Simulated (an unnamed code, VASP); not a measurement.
**KIr: VASP beside the unnamed code**

File POSCAR:

```
KIr
1.0
    5.8065558453      0.0000000000      0.0000000000
   -2.9032779227      5.0286248706      0.0000000000
    0.0000000000      0.0000000000      5.4236654817
K Ir
3 3
Direct
    0.5000000000      0.0000000000      0.0000000000
    0.5000000000      0.5000000000      0.0000000000
    0.0000000000      0.5000000000      0.0000000000
    0.0000000000      0.0000000000      0.0000000000
    0.3333333333      0.6666666667      0.5000000000
    0.6666666667      0.3333333333      0.5000000000
```

File INCAR.step1:

```
SYSTEM = KIr
PREC     = Accurate       ! precision mode
ENCUT    = 600            ! plane-wave cutoff, eV
ISMEAR   = 0              ! smearing method
SIGMA    = 0.1            ! smearing width, eV
LREAL    = .False.        ! projectors in reciprocal space
LASPH    = .True.         ! aspherical terms in the spheres
NELM     = 60             ! most SCF steps
GGA      = PE             ! functional
ALGO     = Normal         ! electronic algorithm
EDIFF    = 1E-4           ! SCF threshold, eV
LWAVE    = .True.         ! write WAVECAR
LCHARG   = .False.        ! write CHGCAR
KPAR     = 4
```

INCAR.step2

```
SYSTEM = KIr
PREC     = Accurate       ! precision mode
ENCUT    = 600            ! plane-wave cutoff, eV
EDIFF    = 1E-7           ! SCF threshold, eV
ISMEAR   = 0              ! smearing method
SIGMA    = 0.1            ! smearing width, eV
LREAL    = .False.        ! projectors in reciprocal space
LASPH    = .True.         ! aspherical terms in the spheres
NELM     = 60             ! most SCF steps
ALGO     = Normal         ! electronic algorithm
ISIF     = 3              ! what is computed and relaxed
LWAVE    = .False.        ! write WAVECAR
LCHARG   = .False.        ! write CHGCAR
METAGGA  = R2SCAN         ! meta-GGA
LMIXTAU  = .True.       
IBRION   = 2              ! ionic algorithm
NSW      = 100            ! ionic steps
EDIFFG   = -0.01          ! ionic threshold
ISTART   = 1            
KPAR     = 4
```

Contents of KPOINTS:

```
regular mesh
0
Gamma
  6 6 8
  0 0 0
```

Input for the unnamed code:

```yaml
crystal:
  lattice:
    - [5.8065558453, 0.0, 0.0]
    - [-2.9032779227, 5.0286248706, 0.0]
    - [0.0, 0.0, 5.4236654817]
  atoms:
    - { symbol: K, position: [0.5, 0.0, 0.0] }
    - { symbol: K, position: [0.5, 0.5, 0.0] }
    - { symbol: K, position: [0.0, 0.5, 0.0] }
    - { symbol: Ir, position: [0.0, 0.0, 0.0] }
    - { symbol: Ir, position: [0.3333333333, 0.6666666667, 0.5] }
    - { symbol: Ir, position: [0.6666666667, 0.3333333333, 0.5] }
basis:
  ecutwfc: 500
kpoints:
  mp_grid: { grid: [6, 6, 8] }
hamiltonian:
  xc: r2scan
scf:
  occupations: { method: gaussian, width: 0.1 }
output:
  forces: true
  stress: true
  eigenvalues: true
relax:
  adjacent_minimum: "off"
  f_tol: 0.01
  max_steps: 80
  cell: { stress_tol: 0.05 }
```

Alike in both runs: task relaxation of cell and atoms; functional r2SCAN; k mesh 6 × 6 × 8; occupations gaussian, width 0.1 eV; no spin polarisation.

|  | VASP | unnamed code |
| --- | --- | --- |
| version | VASP 6.6.1 | unnamed code |
| potentials or method | VASP PAW PBE potentials, release 64 (K_sv, Ir) | scalar-relativistic, plane waves, PAW |
| plane-wave cutoff (eV) | 600 | 500 |
| valence electrons in the cell | 54 | 78 |

```tsv
	VASP	unnamed code	unnamed code less VASP
gap on the k mesh at the Fermi level, each at its own relaxed structure (eV)	none	none	-
relaxed volume (Å³/atom)	26.29	25.87	-0.420
relaxed length of the cell vector where the two differ most in proportion (Å)	5.776	5.733	-0.0428
```

VASP's potentials were made for PBE, not for r2SCAN. A gap of «none» marks a metal or a gap that the smearing closes. VASP's potentials hold 54 valence electrons a cell and the unnamed code's 78, so a difference there can come from the potentials and not from the codes.

Neither program's run includes spin-orbit coupling.

Run times:

- unnamed code: 88 s of wall time on 1 thread of an Intel Xeon Platinum 8488C (Sapphire Rapids), started by `dft run input.yaml --threads 1 --pin off --max-ram 2560MiB --backend cpu --events-out ev --progress --plain --runs-dir out`.

Each run was timed once on a shared host, so it is rough. The unnamed code's time covers its whole relaxation, of 4 steps. The unnamed code was a development build.
